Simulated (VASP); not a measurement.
# Ir4F in VASP: single point with r2SCAN

Aim: the single point of Ir4F with r2SCAN.

Program: VASP 6.6.1. These are calculated values, not measurements. Logs are shortened: lines on timing, memory, paths and dates and some standing lists are left out, and cuts for length are marked.

## (1) The cell of the first run

The cell holds a slab with vacuum, 5 atoms: a = 2.718 Å, b = 2.718 Å, c = 24.766 Å, α = 90.00°, β = 90.00°, γ = 90.00°.

## (2) Single point, r2SCAN

The input, POSCAR:

```
Ir4F
1.0
    2.7182807111      0.0000000000      0.0000000000
    0.0000000000      2.7182807111      0.0000000000
    0.0000000000      0.0000000000     24.7663441720
Ir F
4 1
Direct
    0.5000000000      0.5000000000      0.3432076991
    0.0000000000      0.0000000000      0.4208176488
    0.5000000000      0.5000000000      0.4989389497
    0.0000000000      0.0000000000      0.5725799416
    0.2500000000      0.5000000000      0.6333394809
```

The input, INCAR.step1:

```
PREC = Accurate
ENCUT = 520
ISMEAR = 0
SIGMA = 0.1
LREAL = False
LASPH = True
NELM = 80
LDIPOL = True
IDIPOL = 3
DIPOL = 0.5 0.5 0.494
NBANDS = 30
GGA = PE
ALGO = Normal
EDIFF = 1E-4
LWAVE = True
LCHARG = False
```

The input, INCAR.step2:

```
PREC = Accurate
ENCUT = 520
EDIFF = 1E-6
ISMEAR = 0
SIGMA = 0.1
LREAL = False
LASPH = True
NELM = 80
ALGO = Normal
ISIF = 2
LWAVE = False
LCHARG = False
LDIPOL = True
IDIPOL = 3
DIPOL = 0.5 0.5 0.494
METAGGA = R2SCAN
LMIXTAU = True
NBANDS = 30
ISTART = 1
```

The input, KPOINTS:

```
regular mesh
0
Gamma
  11 11 1
```

Potentials or basis: VASP PAW PBE potentials, release 64 (Ir, F).

The run is started by

```sh
$ cat potpaw_PBE.64/Ir/POTCAR potpaw_PBE.64/F/POTCAR > POTCAR
$ cp INCAR.step1 INCAR
$ mpirun -np 1 vasp_std > vasp.out
$ cp INCAR.step2 INCAR
$ mpirun -np 1 vasp_std > vasp.out
```

OUTCAR:

```text
PREC = Accurate
   ENCUT = 520
   EDIFF = 1E-6
   ISMEAR = 0
   LREAL = False
   LASPH = True
   NELM = 80
   ISIF = 2
   METAGGA = R2SCAN
   ISTART = 1

 ion  position               nearest neighbor table
   1  0.500  0.500  0.343-   2 2.72   2 2.72   2 2.72   2 2.72
   2  0.000  0.000  0.421-   1 2.72   1 2.72   1 2.72   1 2.72   3 2.73   3 2.73   3 2.73   3 2.73

   3  0.500  0.500  0.499-   4 2.65   4 2.65   4 2.65   4 2.65   2 2.73   2 2.73   2 2.73   2 2.73

   4  0.000  0.000  0.573-   5 2.14   5 2.14   3 2.65   3 2.65   3 2.65   3 2.65
   5  0.250  0.500  0.633-   4 2.14   4 2.14

  LATTYP: Found a simple tetragonal cell.
 ALAT       =     2.7182807111
 C/A-ratio  =     9.1110325990

  Lattice vectors:

 A1 = (   2.7182807111,   0.0000000000,   0.0000000000)
 A2 = (   0.0000000000,   2.7182807111,   0.0000000000)
 A3 = (   0.0000000000,   0.0000000000,  24.7663441720)

Analysis of symmetry for initial positions (statically):
=====================================================================
 Subroutine PRICEL returns:
 Original cell was already a primitive cell.

 Routine SETGRP: Setting up the symmetry group for a
 simple tetragonal supercell.

 Subroutine GETGRP returns: Found  2 space group operations
 (whereof  2 operations were pure point group operations)
 out of a pool of 16 trial point group operations.

The static configuration has the point symmetry C_1h.

Analysis of symmetry for dynamics (positions and initial velocities):
=====================================================================
 Subroutine PRICEL returns:
 Original cell was already a primitive cell.

 Routine SETGRP: Setting up the symmetry group for a
 simple tetragonal supercell.

 Subroutine GETGRP returns: Found  2 space group operations
 (whereof  2 operations were pure point group operations)
 out of a pool of 16 trial point group operations.

The dynamic configuration has the point symmetry C_1h.

 Subroutine INISYM returns: Found  2 space group operations
 (whereof  2 operations are pure point group operations),
 and found     1 'primitive' translations

----------------------------------------------------------------------------------------

                                     Primitive cell

  volume of cell :     182.9998

  direct lattice vectors                    reciprocal lattice vectors
     2.718280711  0.000000000  0.000000000     0.367879592  0.000000000  0.000000000
     0.000000000  2.718280711  0.000000000     0.000000000  0.367879592  0.000000000
[... 100 lines left out ...]
   TEBEG  =    0.0;   TEEND  =   0.0 temperature during run
   PSTRESS=    0.0 pullay stress
   NELECT =      43.0000    total number of electrons
   NUPDOWN=      -1.0000    fix difference up-down
   EMIN   =  10.00;   EMAX   =-10.00  energy-range for DOS
   EFERMI =   0.00;   METHOD = LEGACY
   ISMEAR =     0;   SIGMA  =   0.10  broadening in eV -4-tet -1-fermi 0-gaus
   EFERMI_NEDOS =   21; number of points for ismear=-14 and -15
   IALGO  =     38    algorithm
   IMIX   =      4    mixing-type and parameters
     AMIX     =   0.40;   BMIX     =  1.00
     AMIX_MAG =   1.60;   BMIX_MAG =  1.00
  volume/ion in A,a.u.               =      36.60       246.99
  Fermi-wavevector in a.u.,A,eV,Ry     =   1.010216  1.909031 13.885234  1.020536
  Thomas-Fermi vector in A             =   2.143191
   LORBIT       =      0    0 simple, 1 ext, 2 COOP (PROOUT), +10 PAW based schemes
   METAGGA = R2SCAN    functional components
   LHFCALC =     F    Hartree Fock is set to
   AEXX    =    0.0000 exact exchange contribution
   IVDW    =     0    specifies the selected vdW correction
   LEPSILON=     F    determine dielectric tensor
   LRPA    =     F    only Hartree local field effects (RPA)
 non-spin polarized calculation
 Gauss-broadening in eV      SIGMA  =   0.10
  energy-cutoff  :      520.00
  volume of cell :      183.00
 maximum number of plane-waves:      4964
   NGX = 11   NGY = 11   NGZ = 93

 number of electron      42.9999990 magnetization

 dipolmoment           0.000000      0.000000      0.070076 electrons x Angstroem

 Free energy of the ion-electron system (eV)
  ---------------------------------------------------
  ext. energy  EPLUGINS =         0.00000000
  ---------------------------------------------------
  free energy    TOTEN  =      -211.85754601 eV

  energy without entropy =     -211.82731350  energy(sigma->0) =     -211.84242976

 E-fermi :  -1.0180     XC(G=0):  -5.8244

 val. band max:       -1.0287411892   @ k =   0.3636   0.0000   0.0000
 cond. band min:      -1.0132153048   @ k =   0.2727   0.1818   0.0000
 fundamental gap:      0.0155258844
 Fermi energy:        -1.0180237506

 k-point     1 :       0.0000    0.0000    0.0000
  band No.  band energies     occupation
      1     -26.1685      2.00000
      2     -11.8197      2.00000
      3      -9.8857      2.00000
      4      -9.1691      2.00000
      5      -8.5353      2.00000
      6      -8.1797      2.00000
[... 781 lines left out ...]
     29       5.8475      0.00000
     30       7.5495      0.00000

 [... further k-points ...]

------------------------ aborting loop because EDIFF is reached ----------------------------------------

 vacuum level on the upper side and lower side of the slab       (xc-potential included)         0.827        -0.860

  FORCE on cell =-STRESS in cart. coord.  units (eV):
  Direction    XX          YY          ZZ          XY          YZ          ZX
  --------------------------------------------------------------------------------------
  -------------------------------------------------------------------------------------
  Total       -0.9614795     -1.3645458     -0.6275952      0.0000000      0.0000000     -1.0675271
  in kB       -8.4178290    -11.9467067     -5.4946452      0.0000000      0.0000000     -9.3462839
  external PRESSURE =      -8.6197270 kB  Pullay stress =       0.0000000 kB

 VOLUME and BASIS-vectors are now :
 -----------------------------------------------------------------------------
  energy-cutoff  :      520.00
  volume of cell :      183.00
      direct lattice vectors                 reciprocal lattice vectors
     2.718280711  0.000000000  0.000000000     0.367879592  0.000000000  0.000000000
     0.000000000  2.718280711  0.000000000     0.000000000  0.367879592  0.000000000
     0.000000000  0.000000000 24.766344172     0.000000000  0.000000000  0.040377376

 POSITION                                       TOTAL-FORCE (eV/Angst)
 -----------------------------------------------------------------------------------
      1.35914      1.35914      8.50000        -0.065805      0.000000      0.989848
      0.00000      0.00000     10.42211        -0.110570      0.000000     -1.096719
      1.35914      1.35914     12.35689         0.524440      0.000000     -0.407608
      0.00000      0.00000     14.18071         0.248504      0.000000      0.399699
      0.67957      1.35914     15.68550        -0.596569      0.000000      0.114781
 -----------------------------------------------------------------------------------
    total drift:                                0.001194      0.000000     -0.005997

  FREE ENERGIE OF THE ION-ELECTRON SYSTEM (eV)
  ---------------------------------------------------
  free  energy   TOTEN  =      -211.8575460116 eV

  energy  without entropy=     -211.8273135044  energy(sigma->0) =     -211.84242976

 vacuum level on the upper side and lower side of the slab         6.312         4.592
```

OUTCAR.step1:

```text
PREC = Accurate
   ENCUT = 520
   ISMEAR = 0
   LREAL = False
   LASPH = True
   NELM = 80
   GGA = PE
   EDIFF = 1E-4

 ion  position               nearest neighbor table
[... 1030 lines left out ...]
      0.67957      1.35914     15.68550        -0.456629      0.000000      0.576860
 -----------------------------------------------------------------------------------
    total drift:                               -0.001663      0.000000      0.007643

  FREE ENERGIE OF THE ION-ELECTRON SYSTEM (eV)
  ---------------------------------------------------
  free  energy   TOTEN  =       -36.4825942523 eV

  energy  without entropy=      -36.4521770900  energy(sigma->0) =      -36.46738567

 vacuum level on the upper side and lower side of the slab         5.547         4.264
```

Wall time 16 min (1 thread of AMD EPYC 7R13 (Zen 3), shared host); peak memory 0.37 GiB.

What came out:

```yaml
Free_energy: -211.8575 eV
Largest_force: 1.102 eV/Å
Band_gap_on_the_k_mesh: zero (an odd number of electrons rules out a gap without spin polarisation)
```

Forces on the atoms (eV/Å):
```
Ir  -0.066  0.000  0.990
Ir  -0.111  0.000 -1.097
Ir   0.524  0.000 -0.408
Ir   0.249  0.000  0.400
F   -0.597  0.000  0.115
```

Caveat: the PAW data sets were made with another functional, which shifts forces and pressure a little; spin-orbit coupling is left out, which moves the levels of the heavy elements.
